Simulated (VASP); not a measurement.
# FeO (Fm-3m) in VASP: phonons with PBE+U

Aim: the phonons of FeO with PBE+U.

All numbers are computed with VASP 6.6.1; they aren't measurements. Logs are shortened: lines on timing, memory, paths and dates and some standing lists are left out, and cuts for length are marked.

**1. The cell of the first run**

Symmetry: Fm-3m, No. 225, cubic system. Conventional cell: a = 4.300 Å, b = 4.300 Å, c = 4.300 Å, α = 90.00°, β = 90.00°, γ = 90.00°. Within 2.8 Å of Fe (site symmetry m-3m) lie 6 O at 2.15 Å. O (site symmetry m-3m) has 6 Fe at 2.15 Å within 2.8 Å.

**2. Phonons, PBE+U, collinear spin, ferromagnetic start**

INCAR

```
  PREC = Accurate
  ENCUT = 600
  EDIFF = 1E-8
  ISMEAR = -1
  SIGMA = 0.05
  LREAL = False
  LASPH = True
  NELM = 200
  ALGO = Normal
  ISIF = 2
  LWAVE = False
  LCHARG = True
  ISPIN = 2
  MAGMOM = 3.7 0
  LORBIT = 11
  LMAXMIX = 4
  LDAU = True
  LDAUTYPE = 2
  LDAUL = 2 -1
  LDAUU = 4.3 0
  LDAUJ = 0 0
  LDAUPRINT = 1
  GGA = PE
  NBANDS = 18
  IBRION = 6
  NFREE = 2
  POTIM = 0.015
  NSW = 1
  GGA_COMPAT = False
```

KPOINTS

```
Automatic mesh
0
Gamma
  6 6 6
```

POSCAR

```
FeO
1.0
    0.0000000000      2.1500000000      2.1500000000
    2.1500000000      0.0000000000      2.1500000000
    2.1500000000      2.1500000000      0.0000000000
Fe O
1 1
Direct
    0.0000000000      0.0000000000      0.0000000000
    0.5000000000      0.5000000000      0.5000000000
```

Potentials or basis: VASP PAW PBE potentials, release 64 (Fe, O).

Started as:

```bash
> cat potpaw_PBE.64/Fe/POTCAR potpaw_PBE.64/O/POTCAR > POTCAR
> mpirun -np 1 vasp_std > vasp.out
```

OUTCAR:

```text
PREC = Accurate
   ENCUT = 600
   EDIFF = 1E-8
   ISMEAR = -1
   LREAL = False
   LASPH = True
   NELM = 200
   ISIF = 2
   ISPIN = 2
   LORBIT = 11
   GGA = PE
   IBRION = 6
   NFREE = 2
   POTIM = 0.015
   NSW = 1

 ion  position               nearest neighbor table
   1  0.000  0.000  0.000-   2 2.15   2 2.15   2 2.15   2 2.15   2 2.15   2 2.15
   2  0.500  0.500  0.500-   1 2.15   1 2.15   1 2.15   1 2.15   1 2.15   1 2.15

  LATTYP: Found a face centered cubic cell.
 ALAT       =     4.3000000000

  Lattice vectors:

 A1 = (   0.0000000000,   2.1500000000,   2.1500000000)
 A2 = (   2.1500000000,   0.0000000000,   2.1500000000)
 A3 = (   2.1500000000,   2.1500000000,   0.0000000000)

Analysis of symmetry for initial positions (statically):
=====================================================================
 Subroutine PRICEL returns:
 Original cell was already a primitive cell.

 Routine SETGRP: Setting up the symmetry group for a
 face centered cubic supercell.

 Subroutine GETGRP returns: Found 48 space group operations
 (whereof 48 operations were pure point group operations)
 out of a pool of 48 trial point group operations.

The static configuration has the point symmetry O_h .

Analysis of symmetry for dynamics (positions and initial velocities):
=====================================================================
 Subroutine PRICEL returns:
 Original cell was already a primitive cell.

 Routine SETGRP: Setting up the symmetry group for a
 face centered cubic supercell.

 Subroutine GETGRP returns: Found 48 space group operations
 (whereof 48 operations were pure point group operations)
 out of a pool of 48 trial point group operations.

The dynamic configuration has the point symmetry O_h .

Analysis of structural, dynamic, and magnetic symmetry:
=====================================================================
 Subroutine PRICEL returns:
 Original cell was already a primitive cell.

 Routine SETGRP: Setting up the symmetry group for a
 face centered cubic supercell.

 Subroutine GETGRP returns: Found 48 space group operations
 (whereof 48 operations were pure point group operations)
 out of a pool of 48 trial point group operations.

The overall configuration has the point symmetry O_h .

 Subroutine INISYM returns: Found 48 space group operations
 (whereof 48 operations are pure point group operations),
 and found     1 'primitive' translations

----------------------------------------------------------------------------------------

                                     Primitive cell

  volume of cell :      19.8767

  direct lattice vectors                    reciprocal lattice vectors
     0.000000000  2.150000000  2.150000000    -0.232558140  0.232558140  0.232558140
     2.150000000  0.000000000  2.150000000     0.232558140 -0.232558140  0.232558140
     2.150000000  2.150000000  0.000000000     0.232558140  0.232558140 -0.232558140

  length of vectors
     3.040559159  3.040559159  3.040559159     0.402802513  0.402802513  0.402802513

  position of ions in fractional coordinates (direct lattice)
     0.000000000  0.000000000  0.000000000
     0.500000000  0.500000000  0.500000000

  ion indices of the primitive-cell ions
   primitive index   ion index
                 1           1
                 2           2

----------------------------------------------------------------------------------------

 KPOINTS: Automatic mesh
[... 262 lines left out ...]
  0.0000  0.0000  0.0000  0.9694  0.0000
 -0.0000  0.0000 -0.0000  0.0000  1.0183

spin component  2

  0.3131  0.0000  0.0000 -0.0000 -0.0000
  0.0000  0.3130 -0.0000  0.0000 -0.0000
  0.0000 -0.0000  0.1097  0.0000 -0.0001
 -0.0000  0.0000  0.0000  0.3131 -0.0000
 -0.0000 -0.0000 -0.0001 -0.0000  0.1098

 occupancies and eigenvectors

  o =  0.1097  v =  0.0000  0.0000  0.0000  0.0000  0.0000  0.0000 -0.0000 -0.8660 -0.0000 -0.5000      0.0000  0.0000  0.0000  0.0000  0.0000  0.0000  0.0000  0.0000  0.0000  0.0000
  o =  0.1098  v =  0.0000  0.0000  0.0000  0.0000  0.0000 -0.0000 -0.0000  0.5000 -0.0000 -0.8660      0.0000  0.0000  0.0000  0.0000  0.0000  0.0000  0.0000  0.0000  0.0000  0.0000
  o =  0.3130  v =  0.0000  0.0000  0.0000  0.0000  0.0000 -0.0000  1.0000 -0.0000 -0.0000 -0.0000      0.0000  0.0000  0.0000  0.0000  0.0000  0.0000  0.0000  0.0000  0.0000  0.0000
  o =  0.3131  v =  0.0000  0.0000  0.0000  0.0000  0.0000  0.0036  0.0000 -0.0000  1.0000 -0.0000      0.0000  0.0000  0.0000  0.0000  0.0000  0.0000  0.0000  0.0000  0.0000  0.0000
  o =  0.3131  v =  0.0000  0.0000  0.0000  0.0000  0.0000  1.0000  0.0000  0.0000 -0.0036 -0.0000      0.0000  0.0000  0.0000  0.0000  0.0000  0.0000  0.0000  0.0000  0.0000  0.0000
  o =  0.9694  v =  0.0000 -1.0000  0.0000  0.0000 -0.0000  0.0000  0.0000  0.0000  0.0000  0.0000      0.0000  0.0000  0.0000  0.0000  0.0000  0.0000  0.0000  0.0000  0.0000  0.0000
  o =  0.9694  v =  1.0000  0.0000  0.0000  0.0000  0.0000  0.0000  0.0000  0.0000  0.0000  0.0000      0.0000  0.0000  0.0000  0.0000  0.0000  0.0000  0.0000  0.0000  0.0000  0.0000
  o =  0.9694  v =  0.0000 -0.0000  0.0000 -1.0000  0.0000  0.0000  0.0000  0.0000  0.0000  0.0000      0.0000  0.0000  0.0000  0.0000  0.0000  0.0000  0.0000  0.0000  0.0000  0.0000
  o =  1.0183  v =  0.0000 -0.0000 -0.8660 -0.0000 -0.5000  0.0000  0.0000  0.0000  0.0000  0.0000      0.0000  0.0000  0.0000  0.0000  0.0000  0.0000  0.0000  0.0000  0.0000  0.0000
  o =  1.0183  v =  0.0000  0.0000  0.5000 -0.0000 -0.8660  0.0000  0.0000  0.0000  0.0000  0.0000      0.0000  0.0000  0.0000  0.0000  0.0000  0.0000  0.0000  0.0000  0.0000  0.0000

--------------------------------------- Ionic step        5  -------------------------------------------

 number of electron      13.9999999 magnetization       4.0092468

 Free energy of the ion-electron system (eV)
  ---------------------------------------------------
  ext. energy  EPLUGINS =         0.00000000
  ---------------------------------------------------
  free energy    TOTEN  =       -12.82182313 eV

  energy without entropy =      -12.80857317  energy(sigma->0) =      -12.81519815

 E-fermi :   6.8301     XC(G=0): -12.1922

 val. band max:        6.8286786473   @ k =   0.3333   0.1667  -0.3333
 cond. band min:       6.8779672992   @ k =   0.3333   0.0000   0.0000
 fundamental gap:      0.0492886519
 Fermi energy:         6.8301442802

 spin component 1

 k-point     1 :       0.0000    0.0000    0.0000
  band No.  band energies     occupation
      1     -14.2749      1.00000
      2       0.1227      1.00000
      3       0.1263      1.00000
      4       0.2202      1.00000
      5       0.2202      1.00000
      6       0.2216      1.00000
[... 481 lines left out ...]
      5       0.7090      1.00000
      6       0.9784      1.00000
[... 10 lines left out ...]
     17      32.7093      0.00000
     18      33.8308      0.00000

 [... further k-points ...]

 spin component 2

 k-point     1 :       0.0000    0.0000    0.0000
  band No.  band energies     occupation
      1     -13.9001      1.00000
      2       3.0982      1.00000
      3       3.0991      1.00000
      4       3.0991      1.00000
      5       6.0975      1.00000
      6       6.0985      1.00000
[... 481 lines left out ...]
      5       6.5556      0.99589
      6       7.2812      0.00012
[... 10 lines left out ...]
     17      35.1108      0.00000
     18      37.3031      0.00000

 [... further k-points ...]

------------------------ aborting loop because EDIFF is reached ----------------------------------------

  FORCE on cell =-STRESS in cart. coord.  units (eV):
  Direction    XX          YY          ZZ          XY          YZ          ZX
  --------------------------------------------------------------------------------------
  -------------------------------------------------------------------------------------
  Total        0.1313752      0.1233009      0.1233009      0.0000000      0.0000000      0.0000000
  in kB       10.5895771      9.9387397      9.9387397      0.0000000      0.0000000      0.0000000
  external PRESSURE =      10.1556855 kB  Pullay stress =       0.0000000 kB
[... 17 lines left out ...]
  FREE ENERGIE OF THE ION-ELECTRON SYSTEM (eV)
  ---------------------------------------------------
  free  energy   TOTEN  =       -12.8218231338 eV

  energy  without entropy=      -12.8085731708  energy(sigma->0) =      -12.81519815

 INTERNAL STRAIN TENSORS FROM DISPLACED ATOMS
 ============================================

 INTERNAL STRAIN TENSOR FOR ION    1 for displacements in x,y,z  (eV/Angst):
          X           Y           Z          XY          YZ          ZX
  --------------------------------------------------------------------------------
  x     0.00000     0.00000     0.00000     0.00000     0.00000     0.00000
  y     0.00000     0.00000     0.00000     0.00000     0.00000     0.00000
  z     0.00000     0.00000     0.00000     0.00000     0.00000     0.00000

 INTERNAL STRAIN TENSOR FOR ION    2 for displacements in x,y,z  (eV/Angst):
          X           Y           Z          XY          YZ          ZX
  --------------------------------------------------------------------------------
  x     0.00000     0.00000     0.00000     0.00000     0.00000     0.00000
  y     0.00000     0.00000     0.00000     0.00000     0.00000     0.00000
  z     0.00000     0.00000     0.00000     0.00000     0.00000     0.00000

 Eigenvectors and eigenvalues of the dynamical matrix
 ----------------------------------------------------

   1 f  =   10.356732 THz    65.073266 2PiTHz  345.463391 cm-1    42.831982 meV
             X         Y         Z           dx          dy          dz
      0.000000  0.000000  0.000000    -0.472099    0.000000    0.000000
      2.150000  2.150000  2.150000     0.881545    0.000000    0.000000
[... 21 lines left out ...]
   6 f/i=    0.002271 THz     0.014268 2PiTHz    0.075749 cm-1     0.009392 meV
             X         Y         Z           dx          dy          dz
      0.000000  0.000000  0.000000    -0.881545    0.000000    0.000000
      2.150000  2.150000  2.150000    -0.472099    0.000000    0.000000

 ELASTIC MODULI CONTR FROM IONIC RELAXATION (kBar)
 Direction    XX          YY          ZZ          XY          YZ          ZX
 --------------------------------------------------------------------------------
 XX           0.0000      0.0000      0.0000      0.0000      0.0000      0.0000
 YY           0.0000      0.0000      0.0000      0.0000      0.0000      0.0000
 ZZ           0.0000      0.0000      0.0000      0.0000      0.0000      0.0000
 XY           0.0000      0.0000      0.0000      0.0000      0.0000      0.0000
 YZ           0.0000      0.0000      0.0000      0.0000      0.0000      0.0000
 ZX           0.0000      0.0000      0.0000      0.0000      0.0000      0.0000
 --------------------------------------------------------------------------------

 total charge

# of ion       s       p       d       tot
------------------------------------------
    1        0.297   0.372   6.080   6.749
    2        1.550   3.467   0.000   5.016
--------------------------------------------------
tot          1.846   3.839   6.080  11.766

 magnetization (x)

# of ion       s       p       d       tot
------------------------------------------
    1        0.028   0.020   3.781   3.829
    2        0.023   0.180   0.000   0.203
--------------------------------------------------
tot          0.050   0.200   3.781   4.031
```

It took 100 s on 1 thread of Intel Xeon (Emerald Rapids), shared host; peak memory 0.18 GiB.

What came out:

```
Net moment                                              : 4.01 μB per cell
Site moments                                            : Fe +3.83; O +0.20 μB
Valence electrons inside the program's atomic spheres   : Fe 6.75; O 5.02
Highest phonon frequency at Γ, LO-TO splitting left out : 345 cm⁻¹
```

Phonon frequencies in cm⁻¹ (negative: imaginary):
```tsv
q point	frequencies
(0.000, 0.000, 0.000)	0 0 0 345 345 345
```

Eigenvalues of the final occupation matrices:
```tsv
site	spin	trace	eigenvalues
site 1 d	1	4.94	0.97 0.97 0.97 1.02 1.02
site 1 d	2	1.16	0.11 0.11 0.31 0.31 0.31
```

Caveat: the k points lie up to 0.42 Å⁻¹ apart; a cell with one magnetic atom can't hold antiferromagnetic order, which such compounds often take.
